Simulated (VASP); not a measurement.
# Sb (Pm-3m) in VASP: further runs, part 2 of 2

VASP 6.6.1. Earlier steps stand in the parts before.

### Step 3. Single point, PBEsol

This run uses another cell than the first one, of 23.43 Å³/atom.

Contents of INCAR:

```
ALGO = Normal
EDIFF = 1E-6
ENCUT = 500
GGA = PS
GGA_COMPAT = False
ISIF = 2
ISMEAR = 0
LASPH = True
LCHARG = False
LREAL = False
LWAVE = False
NBANDS = 8
NELM = 120
PREC = Accurate
SIGMA = 0.1
```

Contents of KPOINTS:

```
k-points
0
Gamma
  14 14 14
```

Contents of POSCAR:

```
Sb
1.0
    2.8616415110      0.0000000000      0.0000000000
    0.0000000000      2.8616415110      0.0000000000
    0.0000000000      0.0000000000      2.8616415110
Sb
1
Direct
    0.0000000000      0.0000000000      0.0000000000
```

Potentials or basis: VASP PAW PBE potentials, release 64 (Sb).

Started as:

```sh
cat potpaw_PBE.64/Sb/POTCAR > POTCAR
mpirun -np 1 vasp_std > vasp.out
```

OUTCAR:

```text
EDIFF = 1E-6
   ENCUT = 500
   GGA = PS
   ISIF = 2
   ISMEAR = 0
   LASPH = True
   LREAL = False
   NELM = 120
   PREC = Accurate

 ion  position               nearest neighbor table
   1  0.000  0.000  0.000-

  LATTYP: Found a simple cubic cell.
 ALAT       =     2.8616415110

  Lattice vectors:

 A1 = (   2.8616415110,   0.0000000000,   0.0000000000)
 A2 = (   0.0000000000,   2.8616415110,   0.0000000000)
 A3 = (   0.0000000000,   0.0000000000,   2.8616415110)

Analysis of symmetry for initial positions (statically):
=====================================================================
 Subroutine PRICEL returns:
 Original cell was already a primitive cell.

 Routine SETGRP: Setting up the symmetry group for a
 simple cubic supercell.

 Subroutine GETGRP returns: Found 48 space group operations
 (whereof 48 operations were pure point group operations)
 out of a pool of 48 trial point group operations.

The static configuration has the point symmetry O_h .

Analysis of symmetry for dynamics (positions and initial velocities):
=====================================================================
 Subroutine PRICEL returns:
 Original cell was already a primitive cell.

 Routine SETGRP: Setting up the symmetry group for a
 simple cubic supercell.

 Subroutine GETGRP returns: Found 48 space group operations
 (whereof 48 operations were pure point group operations)
 out of a pool of 48 trial point group operations.

The dynamic configuration has the point symmetry O_h .

 Subroutine INISYM returns: Found 48 space group operations
 (whereof 48 operations are pure point group operations),
 and found     1 'primitive' translations

----------------------------------------------------------------------------------------
[... 110 lines left out ...]
     AMIX     =   0.40;   BMIX     =  1.00
     AMIX_MAG =   1.60;   BMIX_MAG =  1.00
  volume/ion in A,a.u.               =      23.43       158.14
  Fermi-wavevector in a.u.,A,eV,Ry     =   0.978249  1.848623 13.020394  0.956972
  Thomas-Fermi vector in A             =   2.109010
   LORBIT       =      0    0 simple, 1 ext, 2 COOP (PROOUT), +10 PAW based schemes
   GGA     = PS    functional components
   LHFCALC =     F    Hartree Fock is set to
   AEXX    =    0.0000 exact exchange contribution
   IVDW    =     0    specifies the selected vdW correction
   LEPSILON=     F    determine dielectric tensor
   LRPA    =     F    only Hartree local field effects (RPA)
 non-spin polarized calculation
 Gauss-broadening in eV      SIGMA  =   0.10
  energy-cutoff  :      500.00
  volume of cell :       23.43
 maximum number of plane-waves:       624
 NGX is ok and might be reduce to    24

 number of electron       5.0000001 magnetization

 Free energy of the ion-electron system (eV)
  ---------------------------------------------------
  ext. energy  EPLUGINS =         0.00000000
  ---------------------------------------------------
  free energy    TOTEN  =        -4.25872008 eV

  energy without entropy =       -4.25705331  energy(sigma->0) =       -4.25788670

 E-fermi :  10.3833     XC(G=0): -10.8032

 val. band max:       10.3361183868   @ k =   0.2857   0.2143   0.0714
 cond. band min:      10.4144897186   @ k =   0.5000   0.2857   0.2857
 fundamental gap:      0.0783713318
 Fermi energy:        10.3833457641

 k-point     1 :       0.0000    0.0000    0.0000
  band No.  band energies     occupation
      1      -4.1487      2.00000
      2      14.2522      0.00000
      3      14.2522      0.00000
      4      14.2522      0.00000
      5      17.6401      0.00000
      6      17.6401      0.00000
      7      20.0962      0.00000
      8      29.4534      0.00000
[... 243 lines left out ...]
 k-point    24 :       0.3571    0.2143    0.0000
  band No.  band energies     occupation
      1      -1.0645      2.00000
      2       5.7310      2.00000
      3      10.9147      0.00000
      4      17.2803      0.00000
      5      17.6218      0.00000
      6      20.6720      0.00000
      7      24.3370      0.00000
      8      24.3827      0.00000

 [... further k-points ...]

------------------------ aborting loop because EDIFF is reached ----------------------------------------

  FORCE on cell =-STRESS in cart. coord.  units (eV):
  Direction    XX          YY          ZZ          XY          YZ          ZX
  --------------------------------------------------------------------------------------
  -------------------------------------------------------------------------------------
  Total        3.0223256      3.0223256      3.0223256     -0.0000000      0.0000000      0.0000000
  in kB      206.6360758    206.6360758    206.6360758     -0.0000000      0.0000000      0.0000000
  external PRESSURE =     206.6360758 kB  Pullay stress =       0.0000000 kB

 VOLUME and BASIS-vectors are now :
 -----------------------------------------------------------------------------
  energy-cutoff  :      500.00
  volume of cell :       23.43
      direct lattice vectors                 reciprocal lattice vectors
     2.861641511  0.000000000  0.000000000     0.349449781  0.000000000  0.000000000
     0.000000000  2.861641511  0.000000000     0.000000000  0.349449781  0.000000000
     0.000000000  0.000000000  2.861641511     0.000000000  0.000000000  0.349449781

 POSITION                                       TOTAL-FORCE (eV/Angst)
 -----------------------------------------------------------------------------------
      0.00000      0.00000      0.00000         0.000000      0.000000      0.000000
 -----------------------------------------------------------------------------------
    total drift:                                0.000000      0.000000      0.000000

  FREE ENERGIE OF THE ION-ELECTRON SYSTEM (eV)
  ---------------------------------------------------
  free  energy   TOTEN  =        -4.2587200809 eV

  energy  without entropy=       -4.2570533137  energy(sigma->0) =       -4.25788670
```

OSZICAR:

```text
N       E                     dE             d eps       ncg     rms          rms(c)
DAV:   1     0.515388592462E+01    0.51539E+01   -0.16687E+03  1944   0.397E+02
DAV:   2    -0.418459595232E+01   -0.93385E+01   -0.88091E+01  2784   0.537E+01
DAV:   3    -0.427234816454E+01   -0.87752E-01   -0.87728E-01  2336   0.604E+00
DAV:   4    -0.427266444343E+01   -0.31628E-03   -0.31628E-03  2824   0.420E-01
DAV:   5    -0.427266551373E+01   -0.10703E-05   -0.10710E-05  2408   0.154E-02    0.292E+00
DAV:   6    -0.426358971056E+01    0.90758E-02   -0.17210E-03  2408   0.214E-01    0.180E+00
DAV:   7    -0.425874424700E+01    0.48455E-02   -0.34957E-03  2216   0.324E-01    0.287E-02
DAV:   8    -0.425872081729E+01    0.23430E-04   -0.14505E-04  2272   0.739E-02    0.108E-02
DAV:   9    -0.425872008092E+01    0.73637E-06   -0.43799E-06  2800   0.126E-02
   1 F= -.42587201E+01 E0= -.42578867E+01  d E =-.166677E-02
```

Wall time 6.9 s (1 thread of Intel Xeon 8481C, shared host); peak memory 0.15 GiB.

What came out:

```
Free energy            : -4.2587 eV
Pressure               : 20.7 GPa
Band gap on the k mesh : zero (an odd number of electrons rules out a gap without spin polarisation)
```

Levels at points of the mesh, in eV from the Fermi level:
| k point | band 1 | band 2 | band 3 | band 4 | band 5 | band 6 |
| --- | --- | --- | --- | --- | --- | --- |
| (0.00, 0.00, 0.00) | -14.53 | 3.87 | 3.87 | 3.87 | 7.26 | 7.26 |
| (0.50, 0.00, 0.00) | -11.10 | -7.46 | 6.81 | 6.81 | 9.85 | 11.12 |
| (0.50, 0.50, 0.00) | -7.32 | -4.73 | -4.73 | 1.15 | 10.06 | 13.90 |
| (0.50, 0.50, 0.50) | -2.84 | -2.12 | -2.12 | -2.12 | 4.46 | 4.46 |

Caveat: the cell stands under pressure; the PAW data sets were made with another functional, which shifts forces and pressure a little; spin-orbit coupling is left out, which moves the levels of the heavy elements; an odd number of electrons without spin polarisation forces a metal; a magnetic or distorted state may lie lower.

### Step 4. Relaxation of cell and atoms, PBEsol, target pressure 20 GPa, at which the enthalpy is minimised

Contents of INCAR:

```
PREC = Accurate
ENCUT = 500
EDIFF = 1E-7
ISMEAR = 0
SIGMA = 0.1
LREAL = False
LASPH = True
NELM = 120
ALGO = Normal
ISIF = 3
LWAVE = False
LCHARG = False
GGA = PS
IBRION = 2
NSW = 80
EDIFFG = -0.01
PSTRESS = 200.0
GGA_COMPAT = False
NELMIN = 4
```

Contents of KPOINTS:

```
regular mesh
0
Gamma
  14 14 14
```

Contents of POSCAR:

```
Sb
1.0
    3.2100000000      0.0000000000      0.0000000000
    0.0000000000      3.2100000000      0.0000000000
    0.0000000000      0.0000000000      3.2100000000
Sb
1
Direct
    0.0000000000      0.0000000000      0.0000000000
```

Potentials or basis: VASP PAW PBE potentials, release 64 (Sb).

Started as:

```sh
cat potpaw_PBE.64/Sb/POTCAR > POTCAR
mpirun -np 1 vasp_std > vasp.out
```

OUTCAR:

```text
PREC = Accurate
   ENCUT = 500
   EDIFF = 1E-7
   ISMEAR = 0
   LREAL = False
   LASPH = True
   NELM = 120
   ISIF = 3
   GGA = PS
   IBRION = 2
   NSW = 80
   EDIFFG = -0.01
   PSTRESS = 200.0
   NELMIN = 4

 ion  position               nearest neighbor table
   1  0.000  0.000  0.000-

  LATTYP: Found a simple cubic cell.
 ALAT       =     3.2100000000

  Lattice vectors:

 A1 = (   3.2100000000,   0.0000000000,   0.0000000000)
 A2 = (   0.0000000000,   3.2100000000,   0.0000000000)
 A3 = (   0.0000000000,   0.0000000000,   3.2100000000)

Analysis of symmetry for initial positions (statically):
=====================================================================
 Subroutine PRICEL returns:
 Original cell was already a primitive cell.

 Routine SETGRP: Setting up the symmetry group for a
 simple cubic supercell.

 Subroutine GETGRP returns: Found 48 space group operations
 (whereof 48 operations were pure point group operations)
 out of a pool of 48 trial point group operations.

The static configuration has the point symmetry O_h .

Analysis of symmetry for dynamics (positions and initial velocities):
=====================================================================
 Subroutine PRICEL returns:
 Original cell was already a primitive cell.

 Routine SETGRP: Setting up the symmetry group for a
 simple cubic supercell.

 Subroutine GETGRP returns: Found 48 space group operations
 (whereof 48 operations were pure point group operations)
 out of a pool of 48 trial point group operations.

The dynamic configuration has the point symmetry O_h .

 Subroutine INISYM returns: Found 48 space group operations
 (whereof 48 operations are pure point group operations),
 and found     1 'primitive' translations

----------------------------------------------------------------------------------------

                                     Primitive cell

  volume of cell :      33.0762

  direct lattice vectors                    reciprocal lattice vectors
     3.210000000  0.000000000  0.000000000     0.311526480  0.000000000  0.000000000
     0.000000000  3.210000000  0.000000000     0.000000000  0.311526480  0.000000000
[... 91 lines left out ...]
   POTIM  = 0.5000    time-step for ionic-motion
   TEBEG  =    0.0;   TEEND  =   0.0 temperature during run
   PSTRESS=  200.0 pullay stress
   NELECT =       5.0000    total number of electrons
   NUPDOWN=      -1.0000    fix difference up-down
   EMIN   =  10.00;   EMAX   =-10.00  energy-range for DOS
   EFERMI =   0.00;   METHOD = LEGACY
   ISMEAR =     0;   SIGMA  =   0.10  broadening in eV -4-tet -1-fermi 0-gaus
   EFERMI_NEDOS =   21; number of points for ismear=-14 and -15
   IALGO  =     38    algorithm
   IMIX   =      4    mixing-type and parameters
     AMIX     =   0.40;   BMIX     =  1.00
     AMIX_MAG =   1.60;   BMIX_MAG =  1.00
  volume/ion in A,a.u.               =      33.08       223.21
  Fermi-wavevector in a.u.,A,eV,Ry     =   0.872087  1.648005 10.347716  0.760536
  Thomas-Fermi vector in A             =   1.991287
   LORBIT       =      0    0 simple, 1 ext, 2 COOP (PROOUT), +10 PAW based schemes
   GGA     = PS    functional components
   LHFCALC =     F    Hartree Fock is set to
   AEXX    =    0.0000 exact exchange contribution
   IVDW    =     0    specifies the selected vdW correction
   LEPSILON=     F    determine dielectric tensor
   LRPA    =     F    only Hartree local field effects (RPA)
 conjugate gradient relaxation of ions
 non-spin polarized calculation
 Gauss-broadening in eV      SIGMA  =   0.10
  energy-cutoff  :      500.00
  volume of cell :       33.08
 maximum number of plane-waves:       861
 NGX is ok and might be reduce to    24

--------------------------------------- Ionic step        1  -------------------------------------------

 number of electron       5.0000000 magnetization

 Free energy of the ion-electron system (eV)
  ---------------------------------------------------
  ext. energy  EPLUGINS =         0.00000000
  ---------------------------------------------------
  free energy    TOTEN  =        -4.43998044 eV

  energy without entropy =       -4.43699037  energy(sigma->0) =       -4.43848541

 E-fermi :   5.6828     XC(G=0):  -9.3237

 val. band max:        5.6068229659   @ k =   0.5000   0.4286   0.3571
 cond. band min:       5.7013718335   @ k =   0.2143   0.2143   0.1429
 fundamental gap:      0.0945488675
 Fermi energy:         5.6827976732
[... 540 lines left out ...]
 k-point    24 :       0.3571    0.2143    0.0000
  band No.  band energies     occupation
      1      -1.3641      2.00000
      2       5.3709      2.00000
      3      10.3741      0.00000
      4      16.5345      0.00000
      5      17.0665      0.00000
      6      20.0474      0.00000

 [... further k-points ...]

[... ionic steps 4 to 12 ...]

--------------------------------------- Ionic step       13  -------------------------------------------

 number of electron       5.0000001 magnetization

------------------------ aborting loop because EDIFF is reached ----------------------------------------
[... 69 lines left out ...]
--------------------------------------- Ionic step       15  -------------------------------------------

 number of electron       5.0000001 magnetization

 Free energy of the ion-electron system (eV)
  ---------------------------------------------------
  ext. energy  EPLUGINS =         0.00000000
  ---------------------------------------------------
  free energy    TOTEN  =        -4.27289828 eV

  energy without entropy =       -4.27118432  energy(sigma->0) =       -4.27204130

 E-fermi :  10.3102     XC(G=0): -10.7820

 val. band max:       10.2645689857   @ k =   0.2857   0.2143   0.0714
 cond. band min:      10.3416629101   @ k =   0.5000   0.2857   0.2857
 fundamental gap:      0.0770939244
 Fermi energy:        10.3101867402
[... 248 lines left out ...]
  energy  without entropy=       -4.2711843245  energy(sigma->0) =       -4.27204130

  enthalpy is  TOTEN    =        -1.3339972665 eV   P V=        2.9389010097

 reached required accuracy - stopping structural energy minimisation
```

Wall time 82 s (1 thread of Intel Xeon 8481C, shared host); peak memory 0.16 GiB.

Results:

| Quantity | Value |
| --- | --- |
| Free energy | -4.2729 eV |
| Relaxed volume | 23.54 Å³/atom |
| Relaxed cell | a = 2.866 Å, b = 2.866 Å, c = 2.866 Å, α = 90.00°, β = 90.00°, γ = 90.00° |
| Space group after relaxing (to 0.1 Å) | Pm-3m (No. 221) |
| Energy change on relaxing (the run minimises the enthalpy) | +167.1 meV/atom |
| Ionic steps | 15 |
| Pressure after relaxing | 19.9 GPa |
| Band gap on the k mesh | zero (an odd number of electrons rules out a gap without spin polarisation) |

The path:
```
step  energy change (eV)  largest force (eV/Å)  pressure (GPa)  volume (Å³)
   1              0.0000                0.0000           -6.38        33.08
   2              6.8146                0.0000          291.57        13.26
   3              0.0254                0.0000           12.05        24.98
   4              0.0894                0.0000           15.81        24.24
   5              0.1720                0.0000           20.19        23.50
   6              0.1511                0.0000           19.12        23.67
   7              0.1522                0.0000           19.18        23.66
   8              0.1556                0.0000           19.35        23.64
   9              0.1557                0.0000           19.35        23.64
  10              0.1559                0.0000           19.36        23.63
  11              0.1562                0.0000           19.38        23.63
  12              0.1569                0.0000           19.42        23.63
  13              0.1584                0.0000           19.49        23.61
  14              0.1613                0.0000           19.64        23.59
  15              0.1671                0.0000           19.94        23.54
```

Final structure:
```cif
data_structure
_symmetry_space_group_name_H-M 'P 1'
_symmetry_Int_Tables_number 1
_cell_length_a 2.8661
_cell_length_b 2.8661
_cell_length_c 2.8661
_cell_angle_alpha 90.000
_cell_angle_beta 90.000
_cell_angle_gamma 90.000
_cell_volume 23.54
loop_
_atom_site_label
_atom_site_type_symbol
_atom_site_fract_x
_atom_site_fract_y
_atom_site_fract_z
_atom_site_occupancy
Sb1 Sb 0.00000 0.00000 0.00000 1
```

Caveat: the cell is relaxed towards a set pressure, so the run minimises the enthalpy, not the energy; the volume moved by over 15 % at a fixed basis, so the end points are rough; the PAW data sets were made with another functional, which shifts forces and pressure a little; spin-orbit coupling is left out, which moves the levels of the heavy elements; an odd number of electrons without spin polarisation forces a metal; a magnetic or distorted state may lie lower.

### Step 5. Overview

| task | cell | gap on the mesh (eV) | pressure (GPa) |
| --- | --- | --- | --- |
| relaxation of cell and atoms | relaxed from a = 3.210 Å, 1 atom | none | 0.0 |
| single point | a = 2.862 Å, 1 atom | none | 20.7 |
| relaxation of cell and atoms | relaxed to 20 GPa from a = 3.210 Å, 1 atom | none | 19.9 |

Alike in all rows: level PBEsol; potentials or basis VASP PAW PBE potentials, release 64 (Sb); no spin polarisation; k mesh 14 × 14 × 14; cutoff (eV) 500; smearing gaussian 0.1 eV.

Caveats: the PAW data sets were made with another functional, which shifts forces and pressure a little; spin-orbit coupling is left out, which moves the levels of the heavy elements; an odd number of electrons without spin polarisation forces a metal; a magnetic or distorted state may lie lower; the cell stands under pressure (at least some runs); the cell is relaxed towards a set pressure, so the run minimises the enthalpy, not the energy (at least some runs); the volume moved by over 15 % at a fixed basis, so the end points are rough (at least some runs).

Absolute energies hang on the potentials; compare differences alone.

The gap in the log of VASP goes by the Fermi energy; the results here count the filled bands.